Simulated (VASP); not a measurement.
# Sb7S (Pm) in VASP: single point with PBE

Aim: the single point of Sb7S with PBE.

Program: VASP 6.6.1. These are calculated values, not measurements. Logs are shortened: lines on timing, memory, paths and dates and some standing lists are left out, and cuts for length are marked.

## Step 1: The cell of the first run

It takes space group Pm (No. 6, monoclinic). The conventional cell has a = 4.584 Å, b = 4.357 Å, c = 12.145 Å, α = 90.00°, β = 92.80°, γ = 90.00°. Within 4.1 Å of Sb (site symmetry m) lie 7 Sb at 2.92 to 3.73 Å and 2 S at 3.95 to 4.03 Å. Within 3.8 Å of Sb (site symmetry m) lie 6 Sb at 2.92 to 3.59 Å. Within 3.8 Å of Sb (site symmetry m) lie 6 Sb at 2.92 to 3.59 Å. Sb (site symmetry m) has 6 Sb at 2.92 to 3.47 Å within 3.8 Å. Sb (site symmetry m) has 1 S at 2.70 Å and 5 Sb at 2.92 to 3.59 Å within 3.6 Å. Sb (site symmetry m) has 13 Sb at 2.92 to 4.58 Å and 4 S at 3.93 to 4.18 Å within 4.6 Å. Sb (site symmetry m) has 2 S at 2.66 Å and 2 Sb at 2.97 to 3.47 Å within 3.5 Å. S (site symmetry m) has 3 Sb at 2.66 to 2.70 Å within 3.5 Å.

## Step 2: Single point, PBE

INCAR

```
SYSTEM = Sb7S
  PREC = Accurate
  ENCUT = 500
  EDIFF = 1E-6
  ISMEAR = 0
  SIGMA = 0.1
  LREAL = .False.
  LASPH = .True.
  NELM = 120
  ALGO = Normal
  ISIF = 2
  LWAVE = .False.
  LCHARG = .False.
  GGA = PE
  NBANDS = 30
  GGA_COMPAT = .False.
```

KPOINTS

```
Automatic mesh
0
Gamma
  4 4 2
  0 0 0
```

POSCAR

```
Sb7S
1.0
    4.5841210682      0.0000000000      0.0000000000
    0.0000000000      4.3565344839      0.0000000000
   -0.5927421263      0.0000000000     12.1308983666
Sb S
7 1
Direct
    0.5873243962      0.0000000000      0.3715926225
    0.5370114234      0.0000000000      0.6133025799
    0.1143544983      0.5000000000      0.6218815285
    0.0124023946      0.5000000000      0.3796329850
    0.8853720823      0.0000000000      0.8845875524
    0.4627511079      0.5000000000      0.8933540059
    0.3639197299      0.5000000000      0.1333650847
    0.0368643674      0.0000000000      0.1022836410
```

Potentials or basis: VASP PAW PBE potentials, release 64 (Sb, S).

Launch:

```
$ cat potpaw_PBE.64/Sb/POTCAR potpaw_PBE.64/S/POTCAR > POTCAR
$ mpirun -np 1 vasp_std > vasp.out
```

OUTCAR:

```text
SYSTEM = Sb7S
   PREC = Accurate
   ENCUT = 500
   EDIFF = 1E-6
   ISMEAR = 0
   LREAL = .False.
   LASPH = .True.
   NELM = 120
   ISIF = 2
   GGA = PE

 ion  position               nearest neighbor table
   1  0.587  0.000  0.372-   4 2.92   4 2.92   2 2.96   4 3.42   4 3.42   7 3.73   7 3.73
   2  0.537  0.000  0.613-   3 2.92   3 2.92   1 2.96   3 3.43   3 3.43   5 3.59
   3  0.114  0.500  0.622-   2 2.92   2 2.92   4 2.96   2 3.43   2 3.43   6 3.59
   4  0.012  0.500  0.380-   1 2.92   1 2.92   3 2.96   1 3.42   1 3.42   7 3.47
   5  0.885  0.000  0.885-   8 2.70   6 2.92   6 2.92   6 3.43   6 3.43   2 3.59
   6  0.463  0.500  0.893-   5 2.92   5 2.92   7 2.97   5 3.43   5 3.43   3 3.59
   7  0.364  0.500  0.133-   8 2.66   8 2.66   6 2.97   4 3.47   1 3.73   1 3.73
   8  0.037  0.000  0.102-   7 2.66   7 2.66   5 2.70

  LATTYP: Found a simple monoclinic cell.
 ALAT       =     4.5841210682
 B/A-ratio  =     0.9503532780
 C/A-ratio  =     2.6494437840
 COS(beta)  =    -0.0488039536

  Lattice vectors:

 A1 = (   4.5841210682,   0.0000000000,   0.0000000000)
 A2 = (   0.0000000000,   4.3565344839,   0.0000000000)
 A3 = (  -0.5927421263,   0.0000000000,  12.1308983666)

Analysis of symmetry for initial positions (statically):
=====================================================================
 Subroutine PRICEL returns:
 Original cell was already a primitive cell.

 Routine SETGRP: Setting up the symmetry group for a
 simple monoclinic supercell.

 Subroutine GETGRP returns: Found  2 space group operations
 (whereof  2 operations were pure point group operations)
 out of a pool of  4 trial point group operations.

The static configuration has the point symmetry C_1h.

Analysis of symmetry for dynamics (positions and initial velocities):
=====================================================================
 Subroutine PRICEL returns:
 Original cell was already a primitive cell.

 Routine SETGRP: Setting up the symmetry group for a
 simple monoclinic supercell.

 Subroutine GETGRP returns: Found  2 space group operations
 (whereof  2 operations were pure point group operations)
 out of a pool of  4 trial point group operations.

The dynamic configuration has the point symmetry C_1h.

 Subroutine INISYM returns: Found  2 space group operations
 (whereof  2 operations are pure point group operations),
 and found     1 'primitive' translations

----------------------------------------------------------------------------------------

                                     Primitive cell

  volume of cell :     242.2647

  direct lattice vectors                    reciprocal lattice vectors
     4.584121068  0.000000000  0.000000000     0.218144326  0.000000000  0.010659007
     0.000000000  4.356534484  0.000000000     0.000000000  0.229540247  0.000000000
    -0.592742126  0.000000000 12.130898367     0.000000000  0.000000000  0.082434126

  length of vectors
     4.584121068  4.356534484 12.145371069     0.218404582  0.229540247  0.082434126

  position of ions in fractional coordinates (direct lattice)
     0.587324396  0.000000000  0.371592623
     0.537011423  0.000000000  0.613302580
     0.114354498  0.500000000  0.621881528
     0.012402395  0.500000000  0.379632985
     0.885372082  0.000000000  0.884587552
     0.462751108  0.500000000  0.893354006
     0.363919730  0.500000000  0.133365085
     0.036864367  0.000000000  0.102283641

  ion indices of the primitive-cell ions
   primitive index   ion index
                 1           1
                 2           2
                 3           3
                 4           4
                 5           5
                 6           6
                 7           7
                 8           8

----------------------------------------------------------------------------------------

 KPOINTS: Automatic mesh

Automatic generation of k-mesh.
 Grid dimensions read from file:
 generate k-points for:    4    4    2

 Generating k-lattice:

  Cartesian coordinates                     Fractional coordinates (reciprocal lattice)
     0.054536081  0.000000000  0.002664752     0.250000000  0.000000000 -0.000000000
     0.000000000  0.057385062  0.000000000     0.000000000  0.250000000  0.000000000
     0.000000000  0.000000000  0.041217063     0.000000000  0.000000000  0.500000000

  Length of vectors
     0.054601145  0.057385062  0.041217063

  Shift w.r.t. Gamma in fractional coordinates (k-lattice)
     0.000000000  0.000000000  0.000000000

 Subroutine IBZKPT returns following result:
 ===========================================

 Found     18 irreducible k-points:

 Following reciprocal coordinates:
            Coordinates               Weight
  0.000000  0.000000  0.000000      1.000000
  0.250000  0.000000  0.000000      2.000000
  0.500000  0.000000  0.000000      1.000000
  0.000000  0.250000  0.000000      2.000000
  0.250000  0.250000  0.000000      4.000000
  0.500000  0.250000  0.000000      2.000000
[... 10 lines left out ...]
  0.250000  0.500000  0.500000      2.000000
  0.500000  0.500000  0.500000      1.000000
   k-points           NKPTS =     18   k-points in BZ     NKDIM =     18   number of bands    NBANDS=     30
   number of dos      NEDOS =    301   number of ions     NIONS =      8
   total plane-waves  NPLWV = 103680
   dimension x,y,z NGX =    36 NGY =   32 NGZ =   90
   dimension x,y,z NGXF=    72 NGYF=   64 NGZF=  180
   ions per type =               7   1
   NGX,Y,Z   is equivalent  to a cutoff of  13.06, 12.21, 12.32 a.u.
   NGXF,Y,Z  is equivalent  to a cutoff of  26.11, 24.42, 24.64 a.u.
 SYSTEM =  Sb7S
   PREC   = accura    normal or accurate (medium, high low for compatibility)
   ISTART =      0    job   : 0-new  1-cont  2-samecut
   ICHARG =      2    charge: 1-file 2-atom 10-const
   ISPIN  =      1    spin polarized calculation?
   LNONCOLLINEAR =      F non collinear calculations
   LSORBIT =      F    spin-orbit coupling
   LASPH  =      T    aspherical Exc in radial PAW
   ENCUT  =  500.0 eV  36.75 Ry    6.06 a.u.   8.36  7.94 22.14*2*pi/ulx,y,z
   NELM   =    120;   NELMIN=  2; NELMDL= -5     # of ELM steps
   EDIFF  = 0.1E-05   stopping-criterion for ELM
   LREAL  =      F    real-space projection
   EDIFFG = 0.1E-04   stopping-criterion for IOM
   NSW    =      0    number of steps for IOM
   IBRION =     -1    ionic relax: 0-MD 1-quasi-New 2-CG
   NFREE  =      0    steps in history (QN), initial steepest desc. (CG)
   ISIF   =      2    stress and relaxation
   ISYM   =      2    0-nonsym 1-usesym 2-fastsym
   POTIM  = 0.5000    time-step for ionic-motion
   TEBEG  =    0.0;   TEEND  =   0.0 temperature during run
   PSTRESS=    0.0 pullay stress
   NELECT =      41.0000    total number of electrons
   NUPDOWN=      -1.0000    fix difference up-down
   EMIN   =  10.00;   EMAX   =-10.00  energy-range for DOS
   EFERMI =   0.00;   METHOD = LEGACY
   ISMEAR =     0;   SIGMA  =   0.10  broadening in eV -4-tet -1-fermi 0-gaus
   EFERMI_NEDOS =   21; number of points for ismear=-14 and -15
   IALGO  =     38    algorithm
   IMIX   =      4    mixing-type and parameters
     AMIX     =   0.40;   BMIX     =  1.00
     AMIX_MAG =   1.60;   BMIX_MAG =  1.00
  volume/ion in A,a.u.               =      30.28       204.36
  Fermi-wavevector in a.u.,A,eV,Ry     =   0.905537  1.711216 11.156732  0.819997
  Thomas-Fermi vector in A             =   2.029116
   LORBIT       =      0    0 simple, 1 ext, 2 COOP (PROOUT), +10 PAW based schemes
   GGA     = PE    functional components
   LHFCALC =     F    Hartree Fock is set to
   AEXX    =    0.0000 exact exchange contribution
   IVDW    =     0    specifies the selected vdW correction
   LEPSILON=     F    determine dielectric tensor
   LRPA    =     F    only Hartree local field effects (RPA)
 non-spin polarized calculation
 Gauss-broadening in eV      SIGMA  =   0.10
  energy-cutoff  :      500.00
  volume of cell :      242.26
 maximum number of plane-waves:      6172
 NGX is ok and might be reduce to    36

 number of electron      40.9999996 magnetization

 Free energy of the ion-electron system (eV)
  ---------------------------------------------------
  ext. energy  EPLUGINS =         0.00000000
  ---------------------------------------------------
  free energy    TOTEN  =       -32.80155968 eV

  energy without entropy =      -32.79268854  energy(sigma->0) =      -32.79712411

 E-fermi :   6.4712     XC(G=0):  -9.3577

 val. band max:        6.4402164763   @ k =   0.5000   0.0000   0.0000
 cond. band min:       6.5105597062   @ k =   0.5000   0.0000   0.0000
 fundamental gap:      0.0703432298
 Fermi energy:         6.4711561742

 k-point     1 :       0.0000    0.0000    0.0000
  band No.  band energies     occupation
      1      -7.5461      2.00000
      2      -5.5894      2.00000
      3      -4.9258      2.00000
      4      -3.9159      2.00000
      5      -2.2835      2.00000
      6      -0.8062      2.00000
[... 22 lines left out ...]
     29       9.8744      0.00000
     30      10.3296      0.00000

 k-point     2 :       0.2500    0.0000    0.0000
  band No.  band energies     occupation
      1      -7.4221      2.00000
      2      -5.2306      2.00000
      3      -4.6353      2.00000
      4      -3.7690      2.00000
      5      -2.5518      2.00000
      6      -1.6918      2.00000
[... 22 lines left out ...]
     29       8.9699      0.00000
     30       9.4055      0.00000

 k-point     3 :       0.5000    0.0000    0.0000
  band No.  band energies     occupation
      1      -7.2838      2.00000
      2      -4.4882      2.00000
      3      -4.2007      2.00000
      4      -4.0646      2.00000
      5      -2.6572      2.00000
      6      -2.4759      2.00000
[... 484 lines left out ...]
     29       9.8896      0.00000
     30      10.0142      0.00000

 k-point    18 :       0.5000    0.5000    0.5000
  band No.  band energies     occupation
      1      -6.8213      2.00000
      2      -3.6883      2.00000
      3      -3.3304      2.00000
      4      -3.3220      2.00000
      5      -2.7513      2.00000
      6      -2.1748      2.00000
[... 22 lines left out ...]
     29      11.5225      0.00000
     30      11.6169      0.00000

------------------------ aborting loop because EDIFF is reached ----------------------------------------

  FORCE on cell =-STRESS in cart. coord.  units (eV):
  Direction    XX          YY          ZZ          XY          YZ          ZX
  --------------------------------------------------------------------------------------
  -------------------------------------------------------------------------------------
  Total        0.0431854      0.0095949     -0.0593174      0.0000000      0.0000000      0.1076649
  in kB        0.2855993      0.0634544     -0.3922859      0.0000000      0.0000000      0.7120238
  external PRESSURE =      -0.0144108 kB  Pullay stress =       0.0000000 kB

 VOLUME and BASIS-vectors are now :
 -----------------------------------------------------------------------------
  energy-cutoff  :      500.00
  volume of cell :      242.26
      direct lattice vectors                 reciprocal lattice vectors
     4.584121068  0.000000000  0.000000000     0.218144326  0.000000000  0.010659007
     0.000000000  4.356534484  0.000000000     0.000000000  0.229540247  0.000000000
    -0.592742126  0.000000000 12.130898367     0.000000000  0.000000000  0.082434126

 POSITION                                       TOTAL-FORCE (eV/Angst)
 -----------------------------------------------------------------------------------
      2.47211      0.00000      4.50775        -0.017943      0.000000     -0.036580
      2.09820      0.00000      7.43991         0.012007      0.000000      0.051150
      0.15560      2.17827      7.54398         0.007083      0.000000      0.028400
     -0.16817      2.17827      4.60529         0.018021      0.000000     -0.038387
      3.53432      0.00000     10.73084         0.011763      0.000000     -0.002571
      1.59178      2.17827     10.83719        -0.013087      0.000000     -0.029330
      1.58920      2.17827      1.61784        -0.046322      0.000000      0.032333
      0.10836      0.00000      1.24079         0.028477      0.000000     -0.005014
 -----------------------------------------------------------------------------------
    total drift:                               -0.000050      0.000000      0.000243

  FREE ENERGIE OF THE ION-ELECTRON SYSTEM (eV)
  ---------------------------------------------------
  free  energy   TOTEN  =       -32.8015596846 eV

  energy  without entropy=      -32.7926885361  energy(sigma->0) =      -32.79712411
```

Run time: 2.2 min. Hardware: 1 thread of Intel Xeon (Emerald Rapids), shared host; peak memory 0.36 GiB.

Results:

```yaml
Free_energy: -32.8016 eV
Pressure: 0.0 GPa
Largest_force: 0.056 eV/Å
Band_gap_on_the_k_mesh: zero (an odd number of electrons rules out a gap without spin polarisation)
```

Forces in eV/Å, atoms in the order of the input:
```
Sb  -0.018  0.000 -0.037
Sb   0.012  0.000  0.051
Sb   0.007  0.000  0.028
Sb   0.018  0.000 -0.038
Sb   0.012  0.000 -0.003
Sb  -0.013  0.000 -0.029
Sb  -0.046  0.000  0.032
S    0.028  0.000 -0.005
```

Levels at points of the mesh, in eV from the Fermi level:
```csv
k point,band 16,band 17,band 18,band 19,band 20,band 21,band 22,band 23,band 24,band 25
"(0.00, 0.00, 0.00)",-2.09,-1.87,-1.77,-1.04,-0.91,-0.53,0.46,1.89,1.99,2.06
"(0.50, 0.00, 0.00)",-1.47,-1.41,-1.04,-0.58,-0.52,-0.03,0.04,0.48,0.57,0.60
"(0.00, 0.50, 0.00)",-1.65,-1.43,-1.40,-1.33,-0.75,-0.19,0.37,0.43,0.43,0.67
"(0.50, 0.50, 0.00)",-3.59,-2.98,-2.74,-2.13,-1.22,1.11,1.11,1.81,2.45,3.02
"(0.00, 0.00, 0.50)",-2.43,-2.28,-1.88,-1.20,-0.59,0.35,0.92,1.24,1.81,2.07
"(0.50, 0.00, 0.50)",-1.60,-1.53,-1.21,-0.76,-0.63,0.16,0.35,0.56,0.70,0.93
"(0.00, 0.50, 0.50)",-1.51,-1.47,-1.44,-1.42,-1.34,0.41,0.51,0.52,0.66,0.87
"(0.50, 0.50, 0.50)",-4.03,-2.63,-1.90,-1.85,-1.69,0.50,1.45,1.53,1.70,2.99
```

Caveat: the k points lie up to 0.36 Å⁻¹ apart, too coarse for converged energies and pressures of a metal; spin-orbit coupling is left out, which moves the levels of the heavy elements; this functional lacks dispersion, which binds layers or chains, so the pressure and a relaxed spacing across them are unreliable; an odd number of electrons without spin polarisation forces a metal; a magnetic or distorted state may lie lower.

The gap in the log of VASP goes by the Fermi energy; the results here count the filled bands.